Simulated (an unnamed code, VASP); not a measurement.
# One calculation of TaN, two programs

Contents of POSCAR:

```
TaN
1.0
    3.0500010905      0.0000000000      0.0000000000
   -1.5250005453      2.6413784260      0.0000000000
    0.0000000000      0.0000000000      4.9400000000
Ta N
2 2
Direct
    0.3333333333      0.6666666667      0.0000000000
    0.6666666667      0.3333333333      0.5000000000
    0.3333333333      0.6666666667      0.3850000000
    0.6666666667      0.3333333333      0.8850000000
```

INCAR.step1

```
SYSTEM = TaN
  PREC = Accurate
  ENCUT = 520
  ISMEAR = 0
  SIGMA = 0.1
  LREAL = .False.
  LASPH = .True.
  NELM = 80
  NBANDS = 24
  GGA = PE
  ALGO = Normal
  EDIFF = 1E-4
  LWAVE = .True.
  LCHARG = .False.
```

The input INCAR.step2:

```
SYSTEM = TaN
  PREC = Accurate
  ENCUT = 520
  EDIFF = 1E-6
  ISMEAR = 0
  SIGMA = 0.1
  LREAL = .False.
  LASPH = .True.
  NELM = 80
  ALGO = Normal
  ISIF = 2
  LWAVE = .False.
  LCHARG = .False.
  METAGGA = R2SCAN
  LMIXTAU = .True.
  NBANDS = 24
  ISTART = 1
```

Contents of KPOINTS:

```
Automatic mesh
0
Gamma
  18 18 8
  0 0 0
```

Input for the unnamed code:

```yaml
crystal:
  lattice:
    - [3.0500010905, 0.0, 0.0]
    - [-1.5250005453, 2.641378426, 0.0]
    - [0.0, 0.0, 4.94]
  atoms:
    - { symbol: Ta, position: [0.3333333333, 0.6666666667, 0.0] }
    - { symbol: Ta, position: [0.6666666667, 0.3333333333, 0.5] }
    - { symbol: "N", position: [0.3333333333, 0.6666666667, 0.385] }
    - { symbol: "N", position: [0.6666666667, 0.3333333333, 0.885] }
basis:
  ecutwfc: 500
kpoints:
  mp_grid: { grid: [18, 18, 8] }
hamiltonian:
  xc: r2scan
scf:
  occupations: { method: gaussian, width: 0.1 }
output:
  forces: true
  stress: true
  eigenvalues: true
  populations: true
  write_density: true
  write_potential: true
  elf: true
  volumetric_format: npy
```

Alike in both runs: task single point; functional r2SCAN; k mesh 18 × 18 × 8; occupations gaussian, width 0.1 eV; no spin polarisation.

|  | VASP | unnamed code |
| --- | --- | --- |
| version | VASP 6.6.1 | unnamed code |
| potentials or method | VASP PAW PBE potentials, release 64 (Ta_pv, N) | scalar-relativistic, plane waves, PAW |
| plane-wave cutoff (eV) | 520 | 500 |
| valence electrons in the cell | 32 | 36 |

VASP gave:

| Item | Value |
| --- | --- |
| gap on the k mesh at the Fermi level (eV) | none |
| rms of the force components (eV/Å) | 1.401 |

Question: Estimate the unnamed code's values.

Answer: gap on the k mesh at the Fermi level (eV): none; rms of the force components (eV/Å): 1.375.

VASP's potentials were made for PBE, not for r2SCAN. Atom by atom the forces differ by 0.026 eV/Å (rms over components). A gap of «none» marks a metal or a gap that the smearing closes. With one functional, cell and mesh, what is left measures potentials, basis and numerics. VASP's potentials hold 32 valence electrons a cell and the unnamed code's 36, so a difference there can come from the potentials and not from the codes.

Spin-orbit coupling is off throughout.

Time and hardware:

- unnamed code: 17 s of wall time on 1 thread of an Intel Xeon 6975P-C (Granite Rapids), started by `dft run input.yaml --threads 1 --pin off --max-ram 2560MiB --backend cpu --events-out ev --progress --plain --runs-dir out`.

Each time is that of a single run on a shared host, so it is rough. A run may also have computed things that aren't shown. The unnamed code was a development build. These times show the scale of the cost.
